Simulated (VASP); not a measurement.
# TePtW5 (F-43m) in VASP: a series of runs

Runs on TePtW5. Level: PBE. Tasks: single point.

Program: VASP 6.6.1. These are calculated values, not measurements. Logs are shortened: lines on timing, memory, paths and dates and some standing lists are left out, and cuts for length are marked.

### 1 The cell of the first run

The structure is cubic, space group F-43m (No. 216). Conventional cell: a = 9.020 Å, b = 9.020 Å, c = 9.020 Å, α = 90.00°, β = 90.00°, γ = 90.00°. Within 5.0 Å of Te (site symmetry -43m) lie 16 W at 3.84 to 3.91 Å and 4 Pt at 3.91 Å. Within 3.2 Å of Pt (site symmetry -43m) lie 4 W at 2.40 Å. Within 3.2 Å of W (site symmetry 3m) lie 1 Pt at 2.40 Å and 3 W at 2.45 Å. Within 4.8 Å of W (site symmetry -43m) lie 12 W at 3.69 Å and 4 Te at 3.91 Å and 6 Pt at 4.51 Å.

The cell was generated, and may not be a known phase.

### 2 Single point, PBE

Contents of INCAR:

```
SYSTEM = TePtW5
PREC = Accurate
ENCUT = 500
EDIFF = 1E-6
ISMEAR = 0
SIGMA = 0.2
LREAL = .False.
LASPH = .True.
NELM = 120
ALGO = Normal
ISIF = 2
LWAVE = .False.
LCHARG = .False.
GGA = PE
NBANDS = 52
GGA_COMPAT = .False.
```

Contents of KPOINTS:

```
regular mesh
0
Gamma
  3 3 3
  0 0 0
```

Contents of POSCAR:

```
TePtW5
1.0
    0.0000000000      4.5100285897      4.5100285897
    4.5100285897      0.0000000000      4.5100285897
    4.5100285897      4.5100285897      0.0000000000
Te Pt W
1 1 5
Direct
    0.2500000000      0.2500000000      0.2500000000
    0.0000000000      0.0000000000      0.0000000000
    0.8462056428      0.8462056428      0.8462056428
    0.8462056428      0.8462056428      0.4613830715
    0.8462056428      0.4613830715      0.8462056428
    0.4613830715      0.8462056428      0.8462056428
    0.5000000000      0.5000000000      0.5000000000
```

Potentials or basis: VASP PAW PBE potentials, release 64 (Te, Pt, W_sv).

Command:

```sh
$ cat potpaw_PBE.64/Te/POTCAR potpaw_PBE.64/Pt/POTCAR potpaw_PBE.64/W_sv/POTCAR > POTCAR
$ mpirun -np 1 vasp_std > vasp.out
```

OUTCAR:

```text
SYSTEM = TePtW5
   PREC = Accurate
   ENCUT = 500
   EDIFF = 1E-6
   ISMEAR = 0
   LREAL = .False.
   LASPH = .True.
   NELM = 120
   ISIF = 2
   GGA = PE

 ion  position               nearest neighbor table
   1  0.250  0.250  0.250-
   2  0.000  0.000  0.000-   4 2.40   5 2.40   6 2.40   3 2.40
   3  0.846  0.846  0.846-   2 2.40   4 2.45   5 2.45   6 2.45
   4  0.846  0.846  0.461-   2 2.40   3 2.45   5 2.45   6 2.45
   5  0.846  0.461  0.846-   2 2.40   3 2.45   4 2.45   6 2.45
   6  0.461  0.846  0.846-   2 2.40   3 2.45   4 2.45   5 2.45
   7  0.500  0.500  0.500-

  LATTYP: Found a face centered cubic cell.
 ALAT       =     9.0200571794

  Lattice vectors:

 A1 = (   0.0000000000,   4.5100285897,   4.5100285897)
 A2 = (   4.5100285897,   0.0000000000,   4.5100285897)
 A3 = (   4.5100285897,   4.5100285897,   0.0000000000)

Analysis of symmetry for initial positions (statically):
=====================================================================
 Subroutine PRICEL returns:
 Original cell was already a primitive cell.

 Routine SETGRP: Setting up the symmetry group for a
 face centered cubic supercell.

 Subroutine GETGRP returns: Found 24 space group operations
 (whereof 24 operations were pure point group operations)
 out of a pool of 48 trial point group operations.

The static configuration has the point symmetry T_d .

Analysis of symmetry for dynamics (positions and initial velocities):
=====================================================================
 Subroutine PRICEL returns:
 Original cell was already a primitive cell.

 Routine SETGRP: Setting up the symmetry group for a
 face centered cubic supercell.

 Subroutine GETGRP returns: Found 24 space group operations
 (whereof 24 operations were pure point group operations)
 out of a pool of 48 trial point group operations.

The dynamic configuration has the point symmetry T_d .

 Subroutine INISYM returns: Found 24 space group operations
 (whereof 24 operations are pure point group operations),
 and found     1 'primitive' translations

----------------------------------------------------------------------------------------

                                     Primitive cell

  volume of cell :     183.4712

  direct lattice vectors                    reciprocal lattice vectors
     0.000000000  4.510028590  4.510028590    -0.110864042  0.110864042  0.110864042
     4.510028590  0.000000000  4.510028590     0.110864042 -0.110864042  0.110864042
     4.510028590  4.510028590  0.000000000     0.110864042  0.110864042 -0.110864042

  length of vectors
     6.378143598  6.378143598  6.378143598     0.192022154  0.192022154  0.192022154

  position of ions in fractional coordinates (direct lattice)
     0.250000000  0.250000000  0.250000000
     0.000000000  0.000000000  0.000000000
     0.846205643  0.846205643  0.846205643
     0.846205643  0.846205643  0.461383072
     0.846205643  0.461383072  0.846205643
     0.461383072  0.846205643  0.846205643
     0.500000000  0.500000000  0.500000000

  ion indices of the primitive-cell ions
   primitive index   ion index
                 1           1
                 2           2
                 3           3
                 4           4
                 5           5
                 6           6
                 7           7

----------------------------------------------------------------------------------------

 KPOINTS: regular mesh

Automatic generation of k-mesh.
 Grid dimensions read from file:
 generate k-points for:    3    3    3

 Generating k-lattice:

  Cartesian coordinates                     Fractional coordinates (reciprocal lattice)
    -0.036954681  0.036954681  0.036954681     0.333333333  0.000000000  0.000000000
     0.036954681 -0.036954681  0.036954681     0.000000000  0.333333333  0.000000000
     0.036954681  0.036954681 -0.036954681     0.000000000  0.000000000  0.333333333

  Length of vectors
     0.064007385  0.064007385  0.064007385

  Shift w.r.t. Gamma in fractional coordinates (k-lattice)
     0.000000000  0.000000000  0.000000000

 Subroutine IBZKPT returns following result:
 ===========================================

 Found      4 irreducible k-points:

 Following reciprocal coordinates:
            Coordinates               Weight
  0.000000  0.000000  0.000000      1.000000
  0.333333  0.000000  0.000000      8.000000
  0.333333  0.333333  0.000000      6.000000
 -0.333333  0.333333  0.000000     12.000000
   k-points           NKPTS =      4   k-points in BZ     NKDIM =      4   number of bands    NBANDS=     52
   number of dos      NEDOS =    301   number of ions     NIONS =      7
   total plane-waves  NPLWV = 110592
   dimension x,y,z NGX =    48 NGY =   48 NGZ =   48
   dimension x,y,z NGXF=    96 NGYF=   96 NGZF=   96
   ions per type =               1   1   5
   NGX,Y,Z   is equivalent  to a cutoff of  12.51, 12.51, 12.51 a.u.
   NGXF,Y,Z  is equivalent  to a cutoff of  25.02, 25.02, 25.02 a.u.
 SYSTEM =  TePtW5
   PREC   = accura    normal or accurate (medium, high low for compatibility)
   ISTART =      0    job   : 0-new  1-cont  2-samecut
   ICHARG =      2    charge: 1-file 2-atom 10-const
   ISPIN  =      1    spin polarized calculation?
   LNONCOLLINEAR =      F non collinear calculations
   LSORBIT =      F    spin-orbit coupling
   LASPH  =      T    aspherical Exc in radial PAW
   ENCUT  =  500.0 eV  36.75 Ry    6.06 a.u.  11.63 11.63 11.63*2*pi/ulx,y,z
   NELM   =    120;   NELMIN=  2; NELMDL= -5     # of ELM steps
   EDIFF  = 0.1E-05   stopping-criterion for ELM
   LREAL  =      F    real-space projection
   EDIFFG = 0.1E-04   stopping-criterion for IOM
   NSW    =      0    number of steps for IOM
   IBRION =     -1    ionic relax: 0-MD 1-quasi-New 2-CG
   NFREE  =      0    steps in history (QN), initial steepest desc. (CG)
   ISIF   =      2    stress and relaxation
   ISYM   =      2    0-nonsym 1-usesym 2-fastsym
   POTIM  = 0.5000    time-step for ionic-motion
   TEBEG  =    0.0;   TEEND  =   0.0 temperature during run
   PSTRESS=    0.0 pullay stress
   NELECT =      86.0000    total number of electrons
   NUPDOWN=      -1.0000    fix difference up-down
   EMIN   =  10.00;   EMAX   =-10.00  energy-range for DOS
   EFERMI =   0.00;   METHOD = LEGACY
   ISMEAR =     0;   SIGMA  =   0.20  broadening in eV -4-tet -1-fermi 0-gaus
   EFERMI_NEDOS =   21; number of points for ismear=-14 and -15
   IALGO  =     38    algorithm
   IMIX   =      4    mixing-type and parameters
     AMIX     =   0.40;   BMIX     =  1.00
     AMIX_MAG =   1.60;   BMIX_MAG =  1.00
  volume/ion in A,a.u.               =      26.21       176.87
  Fermi-wavevector in a.u.,A,eV,Ry     =   1.271701  2.403166 22.003661  1.617223
  Thomas-Fermi vector in A             =   2.404620
   LORBIT       =      0    0 simple, 1 ext, 2 COOP (PROOUT), +10 PAW based schemes
   GGA     = PE    functional components
   LHFCALC =     F    Hartree Fock is set to
   AEXX    =    0.0000 exact exchange contribution
   IVDW    =     0    specifies the selected vdW correction
   LEPSILON=     F    determine dielectric tensor
   LRPA    =     F    only Hartree local field effects (RPA)
 non-spin polarized calculation
 Gauss-broadening in eV      SIGMA  =   0.20
  energy-cutoff  :      500.00
  volume of cell :      183.47
 maximum number of plane-waves:      4669
 NGX is ok and might be reduce to    48

 number of electron      85.9999997 magnetization

 Free energy of the ion-electron system (eV)
  ---------------------------------------------------
  ext. energy  EPLUGINS =         0.00000000
  ---------------------------------------------------
  free energy    TOTEN  =       -58.06190672 eV

  energy without entropy =      -57.88977216  energy(sigma->0) =      -57.97583944

 E-fermi :   5.7294     XC(G=0): -10.5030

 val. band max:        5.6645172972   @ k =   0.0000   0.0000   0.0000
 cond. band min:       5.8049641744   @ k =  -0.3333   0.3333   0.0000
 fundamental gap:      0.1404468772
 Fermi energy:         5.7294188078

 k-point     1 :       0.0000    0.0000    0.0000
  band No.  band energies     occupation
      1     -68.9990      2.00000
      2     -68.2822      2.00000
      3     -68.0648      2.00000
      4     -68.0648      2.00000
      5     -68.0648      2.00000
      6     -33.6703      2.00000
[... 44 lines left out ...]
     51       7.7272      0.00000
     52       7.8124      0.00000

 k-point     2 :       0.3333    0.0000    0.0000
  band No.  band energies     occupation
      1     -68.9989      2.00000
      2     -68.2816      2.00000
      3     -68.0654      2.00000
      4     -68.0648      2.00000
      5     -68.0648      2.00000
      6     -33.6593      2.00000
[... 44 lines left out ...]
     51       7.5100      0.00000
     52       7.8977      0.00000

 k-point     3 :       0.3333    0.3333    0.0000
  band No.  band energies     occupation
      1     -68.9989      2.00000
      2     -68.2814      2.00000
      3     -68.0656      2.00000
      4     -68.0648      2.00000
      5     -68.0648      2.00000
      6     -33.6555      2.00000
[... 44 lines left out ...]
     51       7.2194      0.00000
     52       7.6637      0.00000

 k-point     4 :      -0.3333    0.3333    0.0000
  band No.  band energies     occupation
      1     -68.9989      2.00000
      2     -68.2812      2.00000
      3     -68.0658      2.00000
      4     -68.0648      2.00000
      5     -68.0648      2.00000
      6     -33.6518      2.00000
[... 44 lines left out ...]
     51       7.6376      0.00000
     52       7.6868      0.00000

------------------------ aborting loop because EDIFF is reached ----------------------------------------

  FORCE on cell =-STRESS in cart. coord.  units (eV):
  Direction    XX          YY          ZZ          XY          YZ          ZX
  --------------------------------------------------------------------------------------
  -------------------------------------------------------------------------------------
  Total        0.8215735      0.8215735      0.8215735     -0.0000000     -0.0000000     -0.0000000
  in kB        7.1744587      7.1744587      7.1744587     -0.0000000     -0.0000000     -0.0000000
  external PRESSURE =       7.1744587 kB  Pullay stress =       0.0000000 kB

 VOLUME and BASIS-vectors are now :
 -----------------------------------------------------------------------------
  energy-cutoff  :      500.00
  volume of cell :      183.47
      direct lattice vectors                 reciprocal lattice vectors
     0.000000000  4.510028590  4.510028590    -0.110864042  0.110864042  0.110864042
     4.510028590  0.000000000  4.510028590     0.110864042 -0.110864042  0.110864042
     4.510028590  4.510028590  0.000000000     0.110864042  0.110864042 -0.110864042

 POSITION                                       TOTAL-FORCE (eV/Angst)
 -----------------------------------------------------------------------------------
      2.25501      2.25501      2.25501         0.000000      0.000000      0.000000
      0.00000      0.00000      0.00000         0.000000      0.000000      0.000000
      7.63282      7.63282      7.63282         0.070242      0.070242      0.070242
      5.89726      5.89726      7.63282        -0.070242     -0.070242      0.070242
      5.89726      7.63282      5.89726        -0.070242      0.070242     -0.070242
      7.63282      5.89726      5.89726         0.070242     -0.070242     -0.070242
      4.51003      4.51003      4.51003         0.000000      0.000000      0.000000
 -----------------------------------------------------------------------------------
    total drift:                                0.000001      0.000001      0.000001

  FREE ENERGIE OF THE ION-ELECTRON SYSTEM (eV)
  ---------------------------------------------------
  free  energy   TOTEN  =       -58.0619067165 eV

  energy  without entropy=      -57.8897721585  energy(sigma->0) =      -57.97583944
```

Run time: 100 s. Hardware: 1 thread of Intel Xeon 8481C, shared host; peak memory 0.33 GiB.

Results:

```
Free energy            : -58.0619 eV
Pressure               : 0.7 GPa
Largest force          : 0.122 eV/Å
Band gap on the k mesh : zero (bands 43 and 44 overlap by 0.49 eV)
```

Forces in eV/Å, atoms in the order of the input:
```
Te   0.000  0.000  0.000
Pt   0.000  0.000  0.000
W    0.070  0.070  0.070
W   -0.070 -0.070  0.070
W   -0.070  0.070 -0.070
W    0.070 -0.070 -0.070
W    0.000  0.000  0.000
```

Levels at points of the mesh, in eV from the Fermi level:
| k point | band 39 | band 40 | band 41 | band 42 | band 43 | band 44 | band 45 | band 46 |
| --- | --- | --- | --- | --- | --- | --- | --- | --- |
| (0.00, 0.00, 0.00) | -0.86 | -0.28 | -0.28 | -0.06 | 0.57 | 0.57 | 0.57 | 1.73 |

Caveat: the k points lie up to 0.40 Å⁻¹ apart; spin-orbit coupling is left out, which moves the levels of the heavy elements.

### 3 Single point, PBE

Contents of INCAR:

```
SYSTEM = TePtW5
PREC = Accurate
ENCUT = 500
EDIFF = 1E-6
ISMEAR = 0
SIGMA = 0.2
LREAL = .FALSE.
LASPH = .TRUE.
NELM = 120
ALGO = Normal
ISIF = 2
LWAVE = .FALSE.
LCHARG = .FALSE.
GGA = PE
NBANDS = 52
GGA_COMPAT = .FALSE.
```

Contents of KPOINTS:

```
regular mesh
0
G
  3 3 3
  0 0 0
```

Contents of POSCAR:

```
TePtW5
1.0
    0.0000000000      4.5126646776      4.5126646776
    4.5126646776      0.0000000000      4.5126646776
    4.5126646776      4.5126646776      0.0000000000
Te Pt W
1 1 5
Direct
    0.5000000000      0.5000000000      0.5000000000
    0.7500000000      0.7500000000      0.7500000000
    0.2500000000      0.2500000000      0.2500000000
    0.9038032860      0.9038032860      0.9038032860
    0.9038032860      0.9038032860      0.2885901419
    0.9038032860      0.2885901419      0.9038032860
    0.2885901419      0.9038032860      0.9038032860
```

Potentials or basis: VASP PAW PBE potentials, release 64 (Te, Pt, W_sv).

Command:

```sh
$ cat potpaw_PBE.64/Te/POTCAR potpaw_PBE.64/Pt/POTCAR potpaw_PBE.64/W_sv/POTCAR > POTCAR
$ mpirun -np 1 vasp_std > vasp.out
```

Run time: 59 s. Hardware: 1 thread of Intel Xeon 8481C, shared host; peak memory 0.33 GiB.

Results (log left out):

* Free energy: -58.0634 eV
* Pressure: 0.5 GPa
* Largest force: 0.102 eV/Å
* Band gap on the k mesh: zero (bands 43 and 44 overlap by 0.49 eV)

Forces on the atoms (eV/Å):
```
Te   0.000  0.000  0.000
Pt   0.000  0.000  0.000
W    0.000  0.000  0.000
W   -0.059 -0.059 -0.059
W    0.059  0.059 -0.059
W    0.059 -0.059  0.059
W   -0.059  0.059  0.059
```

Levels at points of the mesh, in eV from the Fermi level:
```
           k point  band 38  band 39  band 40  band 41  band 42  band 43  band 44  band 45  band 46  band 47
(0.00, 0.00, 0.00)    -0.86    -0.86    -0.28    -0.28    -0.07     0.56     0.56     0.57     1.72     1.72
```

Caveat: the k points lie up to 0.40 Å⁻¹ apart; spin-orbit coupling is left out, which moves the levels of the heavy elements.

### 4 Single point, PBE

This run uses another cell than the first one, of 25.93 Å³/atom.

Contents of INCAR:

```
SYSTEM = TePtW5
ALGO     = Normal         ! electronic algorithm
EDIFF    = 1E-6           ! SCF threshold, eV
ENCUT    = 500            ! plane-wave cutoff, eV
GGA      = PE             ! functional
GGA_COMPAT= .False.      
ISIF     = 2              ! what is computed and relaxed
ISMEAR   = 0              ! smearing method
LASPH    = .True.         ! aspherical terms in the spheres
LCHARG   = .False.        ! write CHGCAR
LREAL    = .False.        ! projectors in reciprocal space
LWAVE    = .False.        ! write WAVECAR
NBANDS   = 52             ! bands
NELM     = 120            ! most SCF steps
PREC     = Accurate       ! precision mode
SIGMA    = 0.2            ! smearing width, eV
```

Contents of KPOINTS:

```
k-points
0
Gamma
  3 3 3
  0 0 0
```

Contents of POSCAR:

```
TePtW5
1.0
    0.0000000000      4.4939242423      4.4939242423
    4.4939242423      0.0000000000      4.4939242423
    4.4939242423      4.4939242423      0.0000000000
Te Pt W
1 1 5
Direct
    0.7500000000      0.7500000000      0.7500000000
    0.0000000000      0.0000000000      0.0000000000
    0.3473359229      0.3473359229      0.3473359229
    0.3473359229      0.3473359229      0.9579922312
    0.3473359229      0.9579922312      0.3473359229
    0.9579922312      0.3473359229      0.3473359229
    0.5000000000      0.5000000000      0.5000000000
```

Command:

```sh
$ cat potpaw_PBE.64/Te/POTCAR potpaw_PBE.64/Pt/POTCAR potpaw_PBE.64/W_sv/POTCAR > POTCAR
$ mpirun -np 1 vasp_std > vasp.out
```

It took 76 s on 1 thread of Intel Xeon (Emerald Rapids), shared host; peak memory 0.32 GiB.

It converged, with:

```yaml
Free_energy: -56.9799 eV
Pressure: 0.9 GPa
Largest_force: 0.114 eV/Å
Band_gap_on_the_k_mesh: zero (bands 43 and 44 overlap by 0.30 eV)
```

Forces on the atoms (eV/Å):
```
Te   0.000  0.000  0.000
Pt   0.000  0.000  0.000
W    0.066  0.066  0.066
W   -0.066 -0.066  0.066
W   -0.066  0.066 -0.066
W    0.066 -0.066 -0.066
W    0.000  0.000  0.000
```

Levels at points of the mesh, in eV from the Fermi level:
```tsv
k point	band 41	band 42	band 43	band 44	band 45	band 46
(0.00, 0.00, 0.00)	-0.10	-0.10	0.25	0.25	0.92	1.97
```

Caveat: the k points lie up to 0.40 Å⁻¹ apart; spin-orbit coupling is left out, which moves the levels of the heavy elements.

### 5 Summary

```csv
cell,gap on the mesh (eV),pressure (GPa),largest force (eV/Å)
"a = 6.378 Å, angles 60.0°, 7 atoms, atomic positions A",none,0.7,0.12
"a = 6.382 Å, angles 60.0°, 7 atoms, atomic positions A",none,0.5,0.10
"a = 6.355 Å, angles 60.0°, 7 atoms, atomic positions B",none,0.9,0.11
```

Alike in all rows: task single point; level PBE; potentials or basis VASP PAW PBE potentials, release 64 (Te, Pt, W_sv); no spin polarisation; k mesh 3 × 3 × 3; cutoff (eV) 500; smearing gaussian 0.2 eV.

Caveats: all runs use coarse meshes; spin-orbit coupling is left out, which moves the levels of the heavy elements.

Absolute energies hang on the potentials; compare differences alone.

The gap in the log of VASP goes by the Fermi energy; the results here count the filled bands.